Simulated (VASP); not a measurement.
# SrCo3 (Pm-3m) in VASP: notebook

The runs below take SrCo3 through single point, with PBE.

Program: VASP 6.6.1. These are calculated values, not measurements. Logs are shortened: lines on timing, memory, paths and dates and some standing lists are left out, and cuts for length are marked.

**1. The cell of the first run**

The structure is cubic, space group Pm-3m (No. 221). Conventional cell: a = 4.007 Å, b = 4.007 Å, c = 4.007 Å, α = 90.00°, β = 90.00°, γ = 90.00°. Sr (site symmetry m-3m) has 12 Co at 2.83 Å within 3.7 Å. Co (site symmetry 4/mmm) has 4 Sr at 2.83 Å and 8 Co at 2.83 Å within 3.7 Å.

**2. Single point, PBE**

The input, INCAR:

```
  ALGO = Fast
  EDIFF = 1E-6
  ENCUT = 520
  GGA = PE
  ISIF = 2
  ISMEAR = 0
  LASPH = True
  LCHARG = False
  LREAL = False
  LWAVE = False
  NBANDS = 26
  NELM = 80
  PREC = Accurate
  SIGMA = 0.05
```

The input, KPOINTS:

```
k-points
0
Gamma
  8 8 8
```

The input, POSCAR:

```
SrCo3
1.0
    4.0068273888      0.0000000000      0.0000000000
    0.0000000000      4.0068273888      0.0000000000
    0.0000000000      0.0000000000      4.0068273888
Sr Co
1 3
Direct
    0.0000000000      0.0000000000      0.0000000000
    0.0000000000      0.5000000000      0.5000000000
    0.5000000000      0.5000000000      0.0000000000
    0.5000000000      0.0000000000      0.5000000000
```

Potentials or basis: VASP PAW PBE potentials, release 64 (Sr_sv, Co).

Launch:

```
cat potpaw_PBE.64/Sr_sv/POTCAR potpaw_PBE.64/Co/POTCAR > POTCAR
mpirun -np 1 vasp_std > vasp.out
```

OUTCAR:

```text
EDIFF = 1E-6
   ENCUT = 520
   GGA = PE
   ISIF = 2
   ISMEAR = 0
   LASPH = True
   LREAL = False
   NELM = 80
   PREC = Accurate

 ion  position               nearest neighbor table
   1  0.000  0.000  0.000-   2 2.83   3 2.83   4 2.83   2 2.83   4 2.83   2 2.83   3 2.83   2 2.83
                             3 2.83   4 2.83   4 2.83   3 2.83
   2  0.000  0.500  0.500-   1 2.83   3 2.83   4 2.83   1 2.83   3 2.83   1 2.83   4 2.83   1 2.83
                             3 2.83   4 2.83   3 2.83   4 2.83
   3  0.500  0.500  0.000-   1 2.83   2 2.83   4 2.83   2 2.83   4 2.83   1 2.83   4 2.83   4 2.83
                             1 2.83   2 2.83   2 2.83   1 2.83
   4  0.500  0.000  0.500-   1 2.83   2 2.83   3 2.83   1 2.83   3 2.83   2 2.83   3 2.83   3 2.83
                             1 2.83   2 2.83   1 2.83   2 2.83

  LATTYP: Found a simple cubic cell.
 ALAT       =     4.0068273888

  Lattice vectors:

 A1 = (   4.0068273888,   0.0000000000,   0.0000000000)
 A2 = (   0.0000000000,   4.0068273888,   0.0000000000)
 A3 = (   0.0000000000,   0.0000000000,   4.0068273888)

Analysis of symmetry for initial positions (statically):
=====================================================================
 Subroutine PRICEL returns:
 Original cell was already a primitive cell.

 Routine SETGRP: Setting up the symmetry group for a
 simple cubic supercell.

 Subroutine GETGRP returns: Found 48 space group operations
 (whereof 48 operations were pure point group operations)
 out of a pool of 48 trial point group operations.

The static configuration has the point symmetry O_h .

Analysis of symmetry for dynamics (positions and initial velocities):
=====================================================================
 Subroutine PRICEL returns:
 Original cell was already a primitive cell.

 Routine SETGRP: Setting up the symmetry group for a
 simple cubic supercell.

 Subroutine GETGRP returns: Found 48 space group operations
 (whereof 48 operations were pure point group operations)
 out of a pool of 48 trial point group operations.

The dynamic configuration has the point symmetry O_h .

 Subroutine INISYM returns: Found 48 space group operations
 (whereof 48 operations are pure point group operations),
 and found     1 'primitive' translations

----------------------------------------------------------------------------------------

                                     Primitive cell

  volume of cell :      64.3283

  direct lattice vectors                    reciprocal lattice vectors
     4.006827389  0.000000000  0.000000000     0.249574015  0.000000000  0.000000000
     0.000000000  4.006827389  0.000000000     0.000000000  0.249574015  0.000000000
     0.000000000  0.000000000  4.006827389     0.000000000  0.000000000  0.249574015

  length of vectors
     4.006827389  4.006827389  4.006827389     0.249574015  0.249574015  0.249574015

  position of ions in fractional coordinates (direct lattice)
     0.000000000  0.000000000  0.000000000
     0.000000000  0.500000000  0.500000000
     0.500000000  0.500000000  0.000000000
     0.500000000  0.000000000  0.500000000

  ion indices of the primitive-cell ions
   primitive index   ion index
                 1           1
                 2           2
                 3           3
                 4           4

----------------------------------------------------------------------------------------

 KPOINTS: k-points

Automatic generation of k-mesh.
 Grid dimensions read from file:
 generate k-points for:    8    8    8

 Generating k-lattice:

  Cartesian coordinates                     Fractional coordinates (reciprocal lattice)
     0.031196752  0.000000000  0.000000000     0.125000000  0.000000000  0.000000000
     0.000000000  0.031196752  0.000000000     0.000000000  0.125000000  0.000000000
     0.000000000  0.000000000  0.031196752     0.000000000  0.000000000  0.125000000

  Length of vectors
     0.031196752  0.031196752  0.031196752

  Shift w.r.t. Gamma in fractional coordinates (k-lattice)
     0.000000000  0.000000000  0.000000000

 Subroutine IBZKPT returns following result:
 ===========================================

 Found     35 irreducible k-points:

 Following reciprocal coordinates:
            Coordinates               Weight
  0.000000  0.000000  0.000000      1.000000
  0.125000  0.000000  0.000000      6.000000
  0.250000  0.000000  0.000000      6.000000
  0.375000  0.000000  0.000000      6.000000
  0.500000  0.000000  0.000000      3.000000
  0.125000  0.125000  0.000000     12.000000
[... 16 lines left out ...]
  0.375000  0.375000  0.125000     24.000000
  0.500000  0.375000  0.125000     24.000000
 [... further k-points ...]
   k-points           NKPTS =     35   k-points in BZ     NKDIM =     35   number of bands    NBANDS=     26
   number of dos      NEDOS =    301   number of ions     NIONS =      4
   total plane-waves  NPLWV =  27000
   dimension x,y,z NGX =    30 NGY =   30 NGZ =   30
   dimension x,y,z NGXF=    60 NGYF=   60 NGZF=   60
   ions per type =               1   3
   NGX,Y,Z   is equivalent  to a cutoff of  12.45, 12.45, 12.45 a.u.
   NGXF,Y,Z  is equivalent  to a cutoff of  24.89, 24.89, 24.89 a.u.
 SYSTEM =  unknown system
   PREC   = accura    normal or accurate (medium, high low for compatibility)
   ISTART =      0    job   : 0-new  1-cont  2-samecut
   ICHARG =      2    charge: 1-file 2-atom 10-const
   ISPIN  =      1    spin polarized calculation?
   LNONCOLLINEAR =      F non collinear calculations
   LSORBIT =      F    spin-orbit coupling
   LASPH  =      T    aspherical Exc in radial PAW
   ENCUT  =  520.0 eV  38.22 Ry    6.18 a.u.   7.45  7.45  7.45*2*pi/ulx,y,z
   NELM   =     80;   NELMIN=  2; NELMDL= -5     # of ELM steps
   EDIFF  = 0.1E-05   stopping-criterion for ELM
   LREAL  =      F    real-space projection
   EDIFFG = 0.1E-04   stopping-criterion for IOM
   NSW    =      0    number of steps for IOM
   IBRION =     -1    ionic relax: 0-MD 1-quasi-New 2-CG
   NFREE  =      0    steps in history (QN), initial steepest desc. (CG)
   ISIF   =      2    stress and relaxation
   ISYM   =      2    0-nonsym 1-usesym 2-fastsym
   POTIM  = 0.5000    time-step for ionic-motion
   TEBEG  =    0.0;   TEEND  =   0.0 temperature during run
   PSTRESS=    0.0 pullay stress
   NELECT =      37.0000    total number of electrons
   NUPDOWN=      -1.0000    fix difference up-down
   EMIN   =  10.00;   EMAX   =-10.00  energy-range for DOS
   EFERMI =   0.00;   METHOD = LEGACY
   ISMEAR =     0;   SIGMA  =   0.05  broadening in eV -4-tet -1-fermi 0-gaus
   EFERMI_NEDOS =   21; number of points for ismear=-14 and -15
   IALGO  =     68    algorithm
   IMIX   =      4    mixing-type and parameters
     AMIX     =   0.40;   BMIX     =  1.00
     AMIX_MAG =   1.60;   BMIX_MAG =  1.00
  volume/ion in A,a.u.               =      16.08       108.53
  Fermi-wavevector in a.u.,A,eV,Ry     =   1.361470  2.572805 25.219770  1.853601
  Thomas-Fermi vector in A             =   2.488043
   LORBIT       =      0    0 simple, 1 ext, 2 COOP (PROOUT), +10 PAW based schemes
   GGA     = PE    functional components
   LHFCALC =     F    Hartree Fock is set to
   AEXX    =    0.0000 exact exchange contribution
   IVDW    =     0    specifies the selected vdW correction
   LEPSILON=     F    determine dielectric tensor
   LRPA    =     F    only Hartree local field effects (RPA)
 non-spin polarized calculation
 RMM-DIIS sequential band-by-band and
 Gauss-broadening in eV      SIGMA  =   0.05
  energy-cutoff  :      520.00
  volume of cell :       64.33
 maximum number of plane-waves:      1751
 NGX is ok and might be reduce to    30
   NGX = 15   NGY = 15   NGZ = 15

 number of electron      36.9999983 magnetization

 Free energy of the ion-electron system (eV)
  ---------------------------------------------------
  ext. energy  EPLUGINS =         0.00000000
  ---------------------------------------------------
  free energy    TOTEN  =       -18.54264222 eV

  energy without entropy =      -18.53190937  energy(sigma->0) =      -18.53727580

 E-fermi :   5.8767     XC(G=0): -11.5002

 val. band max:        5.8735485527   @ k =   0.1250   0.0000   0.0000
 cond. band min:       5.8799771307   @ k =   0.2500   0.1250   0.0000
 fundamental gap:      0.0064285780
 Fermi energy:         5.8767038162

 k-point     1 :       0.0000    0.0000    0.0000
  band No.  band energies     occupation
      1     -27.4955      2.00000
      2      -9.6881      2.00000
      3      -9.6881      2.00000
      4      -9.6881      2.00000
      5       0.0406      2.00000
      6       3.2007      2.00000
[... 18 lines left out ...]
     25       9.6845      0.00000
     26      13.6367      0.00000

 k-point     2 :       0.1250    0.0000    0.0000
  band No.  band energies     occupation
      1     -27.4927      2.00000
      2      -9.7478      2.00000
      3      -9.6880      2.00000
      4      -9.6880      2.00000
      5       0.2426      2.00000
      6       3.3037      2.00000
[... 18 lines left out ...]
     25      10.6743      0.00000
     26      13.4280      0.00000

 k-point     3 :       0.2500    0.0000    0.0000
  band No.  band energies     occupation
      1     -27.4858      2.00000
      2      -9.8871      2.00000
      3      -9.6879      2.00000
      4      -9.6879      2.00000
      5       0.8078      2.00000
      6       3.4786      2.00000
[... 18 lines left out ...]
     25      11.5374      0.00000
     26      13.4484      0.00000

 k-point     4 :       0.3750    0.0000    0.0000
  band No.  band energies     occupation
      1     -27.4789      2.00000
      2     -10.0203      2.00000
      3      -9.6877      2.00000
      4      -9.6877      2.00000
      5       1.6365      2.00000
      6       3.3331      2.00000
[... 18 lines left out ...]
     25      12.4356      0.00000
     26      13.3522      0.00000

 k-point     5 :       0.5000    0.0000    0.0000
  band No.  band energies     occupation
      1     -27.4761      2.00000
      2     -10.0738      2.00000
      3      -9.6876      2.00000
      4      -9.6876      2.00000
      5       2.4515      2.00000
      6       2.7420      2.00000
[... 18 lines left out ...]
     25      13.0510      0.00000
     26      13.0864      0.00000

 k-point     6 :       0.1250    0.1250    0.0000
  band No.  band energies     occupation
      1     -27.4899      2.00000
      2      -9.7565      2.00000
      3      -9.7351      2.00000
      4      -9.6879      2.00000
      5       0.4373      2.00000
      6       3.3957      2.00000
[... 427 lines left out ...]
 k-point    21 :       0.3750    0.2500    0.1250
  band No.  band energies     occupation
      1     -27.4689      2.00000
      2      -9.9778      2.00000
      3      -9.8443      2.00000
      4      -9.7268      2.00000
      5       2.2545      2.00000
      6       3.7631      2.00000
[... 18 lines left out ...]
     25      10.5496      0.00000
     26      13.2169      0.00000

 k-point    22 :       0.5000    0.2500    0.1250
  band No.  band energies     occupation
      1     -27.4665      2.00000
      2     -10.0228      2.00000
      3      -9.8398      2.00000
      4      -9.7249      2.00000
      5       2.7674      2.00000
      6       3.4303      2.00000
[... 18 lines left out ...]
     25      10.5205      0.00000
     26      13.3526      0.00000

 k-point    23 :       0.3750    0.3750    0.1250
  band No.  band energies     occupation
      1     -27.4635      2.00000
      2      -9.9618      2.00000
      3      -9.9416      2.00000
      4      -9.7224      2.00000
      5       2.6990      2.00000
      6       3.8481      2.00000
[... 18 lines left out ...]
     25      10.1909      0.00000
     26      12.6731      0.00000

 k-point    24 :       0.5000    0.3750    0.1250
  band No.  band energies     occupation
      1     -27.4612      2.00000
      2      -9.9946      2.00000
      3      -9.9415      2.00000
      4      -9.7205      2.00000
      5       2.9718      2.00000
      6       3.7357      2.00000
[... 18 lines left out ...]
     25      10.1111      0.00000
     26      12.3608      0.00000

 [... further k-points ...]

------------------------ aborting loop because EDIFF is reached ----------------------------------------

  FORCE on cell =-STRESS in cart. coord.  units (eV):
  Direction    XX          YY          ZZ          XY          YZ          ZX
  --------------------------------------------------------------------------------------
  -------------------------------------------------------------------------------------
  Total       -1.5474839     -1.5474839     -1.5474839      0.0000000     -0.0000000     -0.0000000
  in kB      -38.5420515    -38.5420515    -38.5420515      0.0000000     -0.0000000     -0.0000000
  external PRESSURE =     -38.5420515 kB  Pullay stress =       0.0000000 kB

 VOLUME and BASIS-vectors are now :
 -----------------------------------------------------------------------------
  energy-cutoff  :      520.00
  volume of cell :       64.33
      direct lattice vectors                 reciprocal lattice vectors
     4.006827389  0.000000000  0.000000000     0.249574015  0.000000000  0.000000000
     0.000000000  4.006827389  0.000000000     0.000000000  0.249574015  0.000000000
     0.000000000  0.000000000  4.006827389     0.000000000  0.000000000  0.249574015

 POSITION                                       TOTAL-FORCE (eV/Angst)
 -----------------------------------------------------------------------------------
      0.00000      0.00000      0.00000         0.000000      0.000000      0.000000
      0.00000      2.00341      2.00341         0.000000      0.000000      0.000000
      2.00341      2.00341      0.00000         0.000000      0.000000      0.000000
      2.00341      0.00000      2.00341         0.000000      0.000000      0.000000
 -----------------------------------------------------------------------------------
    total drift:                                0.000000      0.000000     -0.000000

  FREE ENERGIE OF THE ION-ELECTRON SYSTEM (eV)
  ---------------------------------------------------
  free  energy   TOTEN  =       -18.5426422179 eV

  energy  without entropy=      -18.5319093724  energy(sigma->0) =      -18.53727580
```

Run time: 35 s. Hardware: 1 thread of Intel Xeon 6975P-C (Granite Rapids), shared host; peak memory 0.19 GiB.

Results:

```
Free energy            : -18.5426 eV
Pressure               : -3.9 GPa
Band gap on the k mesh : zero (an odd number of electrons rules out a gap without spin polarisation)
```

Levels at points of the mesh, in eV from the Fermi level:
| k point | band 16 | band 17 | band 18 | band 19 | band 20 | band 21 | band 22 | band 23 |
| --- | --- | --- | --- | --- | --- | --- | --- | --- |
| (0.00, 0.00, 0.00) | 0.04 | 0.40 | 0.51 | 0.51 | 0.51 | 3.62 | 3.62 | 3.62 |
| (0.50, 0.00, 0.00) | -0.36 | -0.26 | -0.19 | -0.19 | 0.13 | 0.51 | 3.06 | 3.06 |
| (0.50, 0.50, 0.00) | -0.44 | -0.38 | -0.38 | -0.13 | -0.13 | 0.07 | 1.88 | 1.88 |
| (0.50, 0.50, 0.50) | -0.30 | 0.05 | 0.40 | 0.40 | 0.40 | 2.46 | 2.46 | 2.46 |

Caveat: the cell stands under tension; the run has no spin polarisation. Spin polarisation is off, so any magnetic state and its effect on volume and gap are missing.

[end of part 1 of 2]
